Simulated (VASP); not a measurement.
# Al16N16F (a cell with a defect) in VASP: a series of runs

Al16N16F (a cell with a defect) is run at these levels: PBE; tasks: relaxation of the atoms.

All numbers are computed with VASP 6.6.1; they aren't measurements. Logs are shortened: lines on timing, memory, paths and dates and some standing lists are left out, and cuts for length are marked.

## 1. The cell of the first run

The cell holds a defect, 33 atoms: a = 6.260 Å, b = 6.260 Å, c = 10.035 Å, α = 90.00°, β = 90.00°, γ = 120.00°.

## 2. Relaxation of the atoms, PBE, collinear spin

Contents of INCAR:

```
SYSTEM = Al16N16F
  PREC = Accurate
  ENCUT = 520
  EDIFF = 1E-7
  ISMEAR = 0
  SIGMA = 0.01
  LREAL = Auto
  LASPH = .True.
  NELM = 150
  ALGO = Normal
  ISIF = 2
  LWAVE = .False.
  LCHARG = .False.
  ISPIN = 2
  MAGMOM = 0 0 0 0 0 0 0 0 0 0 0 0 0 0 0 0 0.02 0.04 0.02 0.01 0 0.28 0.05 0 0.08 0.02 0.01 0.04 0.04 0.1 0.01 0.02 0.12
  LORBIT = 11
  NUPDOWN = 1.0
  GGA = PE
  IBRION = 2
  NSW = 100
  EDIFFG = -0.03
```

Contents of KPOINTS:

```
Automatic mesh
0
Gamma
  1 1 1
  0.25 0.25 0.25
```

Contents of POSCAR:

```
Al16N16F
1.0
    6.2595139100      0.0000000600      0.0000000000
   -3.1297570100      5.4208980300      0.0000000000
    0.0000000000      0.0000000000     10.0348065900
Al N F
16 16 1
Direct
    0.3333333300      0.1666666700      0.2496176900
    0.1666666700      0.3333333300      0.4996176900
    0.3333333300      0.1666666700      0.7496176900
    0.1666666700      0.3333333300      0.9996176900
    0.3333333300      0.6666666700      0.2496176900
    0.1666666700      0.8333333300      0.4996176900
    0.3333333300      0.6666666700      0.7496176900
    0.1666666700      0.8333333300      0.9996176900
    0.8333333300      0.1666666700      0.2496176900
    0.6666666700      0.3333333300      0.4996176900
    0.8333333300      0.1666666700      0.7496176900
    0.6666666700      0.3333333300      0.9996176900
    0.8333333300      0.6666666700      0.2496176900
    0.6666666700      0.8333333300      0.4996176900
    0.8333333300      0.6666666700      0.7496176900
    0.6666666700      0.8333333300      0.9996176900
    0.3333333300      0.1666666700      0.4403823100
    0.1666666700      0.3333333300      0.1903823100
    0.3333333300      0.1666666700      0.9403823100
    0.1666666700      0.3333333300      0.6903823100
    0.3333333300      0.6666666700      0.4403823100
    0.1666666700      0.8333333300      0.1903823100
    0.3333333300      0.6666666700      0.9403823100
    0.1666666700      0.8333333300      0.6903823100
    0.8333333300      0.1666666700      0.4403823100
    0.6666666700      0.3333333300      0.1903823100
    0.8333333300      0.1666666700      0.9403823100
    0.6666666700      0.3333333300      0.6903823100
    0.8333333300      0.6666666700      0.4403823100
    0.6666666700      0.8333333300      0.1903823100
    0.8333333300      0.6666666700      0.9403823100
    0.6666666700      0.8333333300      0.6903823100
    0.0000000000      0.0000000000      0.3450000000
```

Potentials or basis: VASP PAW PBE potentials, release 64 (Al, N, F).

Started as:

```
cat potpaw_PBE.64/Al/POTCAR potpaw_PBE.64/N/POTCAR potpaw_PBE.64/F/POTCAR > POTCAR
mpirun -np 1 vasp_std > vasp.out
```

OUTCAR:

```text
SYSTEM = Al16N16F
   PREC = Accurate
   ENCUT = 520
   EDIFF = 1E-7
   ISMEAR = 0
   LREAL = Auto
   LASPH = .True.
   NELM = 150
   ISIF = 2
   ISPIN = 2
   LORBIT = 11
   NUPDOWN = 1.0
   GGA = PE
   IBRION = 2
   NSW = 100
   EDIFFG = -0.03

 ion  position               nearest neighbor table
   1  0.333  0.167  0.250-  18 1.90  26 1.90  22 1.90  17 1.91  33 2.04   4 3.09   2 3.09  12 3.09
                            10 3.09   8 3.09   6 3.09  13 3.13  13 3.13   9 3.13   9 3.13   5 3.13
   2  0.167  0.333  0.500-  17 1.90  25 1.90  21 1.90  20 1.91  33 2.38   3 3.09   1 3.09  11 3.09
                             9 3.09   7 3.09   5 3.09  14 3.13  14 3.13  10 3.13  10 3.13   6 3.13
   3  0.333  0.167  0.750-  20 1.90  28 1.90  24 1.90  19 1.91   2 3.09   4 3.09  10 3.09  12 3.09
                             6 3.09   8 3.09  15 3.13  15 3.13  11 3.13  11 3.13   7 3.13   7 3.13
   4  0.167  0.333  1.000-  19 1.90  27 1.90  23 1.90  18 1.91   1 3.09   3 3.09   9 3.09  11 3.09
                             5 3.09   7 3.09  16 3.13  16 3.13  12 3.13  12 3.13   8 3.13   8 3.13
   5  0.333  0.667  0.250-  22 1.90  30 1.90  18 1.90  21 1.91   6 3.09   8 3.09  14 3.09  16 3.09
                             2 3.09   4 3.09   9 3.13   9 3.13  13 3.13  13 3.13   1 3.13   1 3.13
   6  0.167  0.833  0.500-  21 1.90  29 1.90  17 1.90  24 1.91  33 2.38   7 3.09   5 3.09  15 3.09
                            13 3.09   3 3.09   1 3.09  10 3.13  10 3.13  14 3.13  14 3.13   2 3.13
   7  0.333  0.667  0.750-  24 1.90  32 1.90  20 1.90  23 1.91   6 3.09   8 3.09  14 3.09  16 3.09
                             2 3.09   4 3.09  11 3.13  11 3.13  15 3.13  15 3.13   3 3.13   3 3.13
   8  0.167  0.833  1.000-  23 1.90  31 1.90  19 1.90  22 1.91   5 3.09   7 3.09  13 3.09  15 3.09
                             1 3.09   3 3.09  12 3.13  12 3.13  16 3.13  16 3.13   4 3.13   4 3.13
   9  0.833  0.167  0.250-  26 1.90  18 1.90  30 1.90  25 1.91  33 2.04  12 3.09  10 3.09   4 3.09
[... 16 lines left out ...]
  18  0.167  0.333  0.190-   1 1.90   9 1.90   5 1.90   4 1.91
  19  0.333  0.167  0.940-   4 1.90  12 1.90   8 1.90   3 1.91
  20  0.167  0.333  0.690-   3 1.90  11 1.90   7 1.90   2 1.91
  21  0.333  0.667  0.440-   6 1.90  14 1.90   2 1.90   5 1.91
  22  0.167  0.833  0.190-   5 1.90  13 1.90   1 1.90   8 1.91
[... 8 lines left out ...]
  31  0.833  0.667  0.940-  16 1.90   8 1.90  12 1.90  15 1.91
  32  0.667  0.833  0.690-  15 1.90   7 1.90  11 1.90  14 1.91
  33  0.000  0.000  0.345-   1 2.04  13 2.04   9 2.04  14 2.38   2 2.38   6 2.38

  LATTYP: Found a hexagonal cell.
 ALAT       =     6.2595139100
 C/A-ratio  =     1.6031287308

  Lattice vectors:

 A1 = (   6.2595139100,   0.0000000600,   0.0000000000)
 A2 = (  -3.1297570100,   5.4208980300,   0.0000000000)
 A3 = (   0.0000000000,   0.0000000000,  10.0348065900)

Analysis of symmetry for initial positions (statically):
=====================================================================
 Subroutine PRICEL returns:
 Original cell was already a primitive cell.

 Routine SETGRP: Setting up the symmetry group for a
 hexagonal supercell.

 Subroutine GETGRP returns: Found  6 space group operations
 (whereof  6 operations were pure point group operations)
 out of a pool of 24 trial point group operations.

The static configuration has the point symmetry C_3v.

Analysis of symmetry for dynamics (positions and initial velocities):
=====================================================================
 Subroutine PRICEL returns:
 Original cell was already a primitive cell.

 Routine SETGRP: Setting up the symmetry group for a
 hexagonal supercell.

 Subroutine GETGRP returns: Found  6 space group operations
 (whereof  6 operations were pure point group operations)
 out of a pool of 24 trial point group operations.

The dynamic configuration has the point symmetry C_3v.

Analysis of structural, dynamic, and magnetic symmetry:
=====================================================================
 Subroutine PRICEL returns:
 Original cell was already a primitive cell.

 Routine SETGRP: Setting up the symmetry group for a
 hexagonal supercell.

 Subroutine GETGRP returns: Found  1 space group operations
 (whereof  1 operations were pure point group operations)
 out of a pool of 24 trial point group operations.

The overall configuration has the point symmetry C_1 .

 Subroutine INISYM returns: Found  1 space group operations
 (whereof  1 operations are pure point group operations),
 and found     1 'primitive' translations

----------------------------------------------------------------------------------------
[... 145 lines left out ...]
   TEBEG  =    0.0;   TEEND  =   0.0 temperature during run
   PSTRESS=    0.0 pullay stress
   NELECT =     135.0000    total number of electrons
   NUPDOWN=       1.0000    fix difference up-down
   EMIN   =  10.00;   EMAX   =-10.00  energy-range for DOS
   EFERMI =   0.00;   METHOD = LEGACY
   ISMEAR =     0;   SIGMA  =   0.01  broadening in eV -4-tet -1-fermi 0-gaus
   EFERMI_NEDOS =   21; number of points for ismear=-14 and -15
   IALGO  =     38    algorithm
   IMIX   =      4    mixing-type and parameters
     AMIX     =   0.40;   BMIX     =  1.00
     AMIX_MAG =   1.60;   BMIX_MAG =  1.00
  volume/ion in A,a.u.               =      10.32        69.63
  Fermi-wavevector in a.u.,A,eV,Ry     =   1.202668  2.272713 19.679611  1.446411
  Thomas-Fermi vector in A             =   2.338443
   LORBIT       =     11    0 simple, 1 ext, 2 COOP (PROOUT), +10 PAW based schemes
   GGA     = PE    functional components
   LHFCALC =     F    Hartree Fock is set to
   AEXX    =    0.0000 exact exchange contribution
   IVDW    =     0    specifies the selected vdW correction
   LEPSILON=     F    determine dielectric tensor
   LRPA    =     F    only Hartree local field effects (RPA)
 conjugate gradient relaxation of ions
 spin polarized calculation
 Gauss-broadening in eV      SIGMA  =   0.01
  energy-cutoff  :      520.00
  volume of cell :      340.50
 maximum number of plane-waves:      9148
 NGX is ok and might be reduce to    48

--------------------------------------- Ionic step        1  -------------------------------------------

 number of electron     134.9999975 magnetization       1.0000017

 Free energy of the ion-electron system (eV)
  ---------------------------------------------------
  ext. energy  EPLUGINS =         0.00000000
  ---------------------------------------------------
  free energy    TOTEN  =      -240.00233457 eV

  energy without entropy =     -240.00233457  energy(sigma->0) =     -240.00233457

------------------------ aborting loop because EDIFF is reached ----------------------------------------

  FORCE on cell =-STRESS in cart. coord.  units (eV):
  Direction    XX          YY          ZZ          XY          YZ          ZX
  --------------------------------------------------------------------------------------
  -------------------------------------------------------------------------------------
  Total        8.5094458      8.5106203     14.6149054      0.0004709     -0.0005269      0.0004934
  in kB       40.0397172     40.0452438     68.7678956      0.0022156     -0.0024794      0.0023214
  external PRESSURE =      49.6176189 kB  Pullay stress =       0.0000000 kB
[... 182 lines left out ...]
  FREE ENERGIE OF THE ION-ELECTRON SYSTEM (eV)
  ---------------------------------------------------
  free  energy   TOTEN  =      -240.8390090661 eV

  energy  without entropy=     -240.8390090660  energy(sigma->0) =     -240.83900907

[... ionic steps 4 to 11 ...]

--------------------------------------- Ionic step       12  -------------------------------------------

 number of electron     134.9999983 magnetization       1.0000000

------------------------ aborting loop because EDIFF is reached ----------------------------------------
[... 129 lines left out ...]
--------------------------------------- Ionic step       14  -------------------------------------------

 number of electron     134.9999983 magnetization       1.0000000

 Free energy of the ion-electron system (eV)
  ---------------------------------------------------
  ext. energy  EPLUGINS =         0.00000000
  ---------------------------------------------------
  free energy    TOTEN  =      -241.34556239 eV

  energy without entropy =     -241.34556239  energy(sigma->0) =     -241.34556239

 E-fermi :   5.8885     XC(G=0): -10.9631

 val. band max:        5.8228273085   @ k =   0.5000  -0.2500   0.2500
 cond. band min:       6.0058863600   @ k =  -0.2500   0.5000   0.2500
 fundamental gap:      0.1830590515
 Fermi energy:         5.8585521226

 spin component 1

 k-point     1 :       0.2500    0.2500    0.2500
  band No.  band energies     occupation
      1     -18.4073      1.00000
      2      -8.4388      1.00000
      3      -8.0338      1.00000
      4      -7.8635      1.00000
      5      -7.7611      1.00000
      6      -7.5223      1.00000
[... 481 lines left out ...]
     78      12.9612      0.00000
     79      13.1690      0.00000
 Fermi energy:         5.8884931697

 spin component 2

 k-point     1 :       0.2500    0.2500    0.2500
  band No.  band energies     occupation
      1     -18.2107      1.00000
      2      -8.3958      1.00000
      3      -7.9646      1.00000
      4      -7.8146      1.00000
      5      -7.7241      1.00000
      6      -7.4554      1.00000
[... 481 lines left out ...]
     78      12.9772      0.00000
     79      13.1873      0.00000
 [bands above 79 left out]

------------------------ aborting loop because EDIFF is reached ----------------------------------------

  FORCE on cell =-STRESS in cart. coord.  units (eV):
  Direction    XX          YY          ZZ          XY          YZ          ZX
  --------------------------------------------------------------------------------------
  -------------------------------------------------------------------------------------
  Total        5.9387619      5.9387946     17.0668083      0.0000331     -0.0000262      0.0000391
  in kB       27.9438113     27.9439651     80.3048984      0.0001557     -0.0001234      0.0001840
  external PRESSURE =      45.3975583 kB  Pullay stress =       0.0000000 kB
[... 48 lines left out ...]
  FREE ENERGIE OF THE ION-ELECTRON SYSTEM (eV)
  ---------------------------------------------------
  free  energy   TOTEN  =      -241.3455623908 eV

  energy  without entropy=     -241.3455623908  energy(sigma->0) =     -241.34556239

 reached required accuracy - stopping structural energy minimisation

 total charge

# of ion       s       p       d       tot
------------------------------------------
    1        0.356   0.400   0.000   0.757
    2        0.375   0.428   0.000   0.803
    3        0.375   0.434   0.000   0.809
    4        0.376   0.436   0.000   0.812
    5        0.381   0.459   0.000   0.840
    6        0.375   0.428   0.000   0.803
[... 25 lines left out ...]
   32        1.231   2.618   0.000   3.848
   33        1.767   4.463   0.000   6.230
--------------------------------------------------
tot         27.472  53.068   0.000  80.540

 magnetization (x)

# of ion       s       p       d       tot
------------------------------------------
    1       -0.001   0.004   0.000   0.002
    2       -0.000  -0.000   0.000  -0.000
    3       -0.000   0.000   0.000   0.000
    4       -0.000   0.001   0.000   0.001
    5       -0.002   0.000   0.000  -0.001
    6       -0.000  -0.000   0.000  -0.000
[... 25 lines left out ...]
   32        0.000   0.008   0.000   0.009
   33        0.000   0.111   0.000   0.112
--------------------------------------------------
tot          0.004   0.747   0.000   0.751
```

Run time: 2.3 h. Hardware: 1 thread of Intel Xeon Platinum 8259CL at 2.50GHz (Skylake/Cascade Lake), shared host; peak memory 0.73 GiB.

Results:

```yaml
Free_energy: -241.3456 eV
Energy_gained_by_relaxing: 40.7 meV/atom
Ionic_steps: 14
Pressure_after_relaxing: 4.5 GPa
Largest_force_after_relaxing: 0.025 eV/Å
Net_moment: 1.00 μB per cell
Site_moments: Al +0.00, -0.00, +0.01 (each value once); N +0.06, +0.10, +0.01, +0.00, +0.04, +0.02 (each value once); F +0.11 μB
Valence_electrons_inside_the_program's_atomic_spheres: Al 0.76, 0.80, 0.81, 0.84, 0.82, 0.86 (each value once); N 3.83, 3.84, 3.85 (each value once); F 6.23
```

Forces in eV/Å, atoms in the order of the input:
```
Al  -0.011 -0.006  0.004
Al   0.000 -0.014 -0.002
Al   0.009  0.005 -0.008
Al   0.000 -0.002  0.011
Al   0.000  0.000 -0.018
Al  -0.012  0.007 -0.002
Al   0.000  0.000  0.023
Al  -0.002  0.001  0.011
Al   0.011 -0.006  0.004
Al   0.000  0.000  0.018
Al  -0.009  0.005 -0.009
Al   0.000  0.000  0.001
Al   0.000  0.013  0.004
Al   0.012  0.007 -0.002
Al   0.000 -0.011 -0.009
Al   0.002  0.001  0.011
N    0.004  0.002 -0.009
N    0.000  0.020  0.006
N   -0.005 -0.003  0.006
N    0.000 -0.002 -0.013
N    0.000  0.000  0.025
N    0.017 -0.010  0.006
N    0.000  0.000 -0.018
N   -0.001  0.001 -0.013
N   -0.004  0.002 -0.009
N    0.000  0.000 -0.008
N    0.005 -0.003  0.006
N    0.000  0.000 -0.007
N    0.000 -0.005 -0.009
N   -0.017 -0.010  0.006
N    0.000  0.006  0.006
N    0.001  0.001 -0.013
F    0.000  0.000  0.005
```

Step by step:
| step | energy change (eV) | largest force (eV/Å) | pressure (GPa) |
| --- | --- | --- | --- |
| 1 | 0.0000 | 3.1620 | 4.96 |
| 2 | -0.7224 | 2.1468 | 4.87 |
| 3 | -0.8367 | 2.0512 | 4.60 |
| 4 | -1.1683 | 1.0008 | 4.59 |
| 5 | -1.1948 | 1.0230 | 4.63 |
| 6 | -1.3134 | 0.3408 | 4.52 |
| 7 | -1.3161 | 0.3319 | 4.52 |
| 8 | -1.3313 | 0.1334 | 4.51 |
| 9 | -1.3313 | 0.1324 | 4.51 |
| 10 | -1.3386 | 0.0877 | 4.54 |
| 11 | -1.3401 | 0.0968 | 4.56 |
| 12 | -1.3428 | 0.0601 | 4.56 |
| 13 | -1.3428 | 0.0611 | 4.55 |
| 14 | -1.3432 | 0.0248 | 4.54 |

Final structure:
```cif
data_structure
_symmetry_space_group_name_H-M 'P 1'
_symmetry_Int_Tables_number 1
_cell_length_a 6.2595
_cell_length_b 6.2595
_cell_length_c 10.0348
_cell_angle_alpha 90.000
_cell_angle_beta 90.000
_cell_angle_gamma 120.000
_cell_volume 340.50
loop_
_atom_site_label
_atom_site_type_symbol
_atom_site_fract_x
_atom_site_fract_y
_atom_site_fract_z
_atom_site_occupancy
Al1 Al 0.33048 0.16524 0.25106 1
Al2 Al 0.16668 0.33337 0.50306 1
Al3 Al 0.33285 0.16643 0.75159 1
Al4 Al 0.16788 0.33575 0.99694 1
Al5 Al 0.33333 0.66667 0.25164 1
Al6 Al 0.16668 0.83332 0.50306 1
Al7 Al 0.33333 0.66667 0.74847 1
Al8 Al 0.16788 0.83212 0.99694 1
Al9 Al 0.83476 0.16524 0.25106 1
Al10 Al 0.66667 0.33333 0.50728 1
Al11 Al 0.83357 0.16643 0.75159 1
Al12 Al 0.66667 0.33333 0.00192 1
Al13 Al 0.83476 0.66952 0.25106 1
Al14 Al 0.66663 0.83332 0.50306 1
Al15 Al 0.83357 0.66715 0.75159 1
Al16 Al 0.66425 0.83212 0.99694 1
N1 N 0.34283 0.17141 0.44830 1
N2 N 0.17466 0.34932 0.18318 1
N3 N 0.33385 0.16692 0.94026 1
N4 N 0.16646 0.33292 0.69215 1
N5 N 0.33333 0.66667 0.44198 1
N6 N 0.17466 0.82534 0.18318 1
N7 N 0.33333 0.66667 0.93532 1
N8 N 0.16646 0.83354 0.69215 1
N9 N 0.82859 0.17141 0.44830 1
N10 N 0.66667 0.33333 0.19196 1
N11 N 0.83308 0.16692 0.94026 1
N12 N 0.66667 0.33333 0.69582 1
N13 N 0.82859 0.65717 0.44830 1
N14 N 0.65068 0.82534 0.18318 1
N15 N 0.83308 0.66615 0.94026 1
N16 N 0.66708 0.83354 0.69215 1
F1 F 0.00000 0.00000 0.31095 1
```

Caveat: the k points lie up to 0.58 Å⁻¹ apart; the total moment is fixed, so each spin has its own Fermi level and the state may be an excited one.

(Continued in part 2 of 2.)
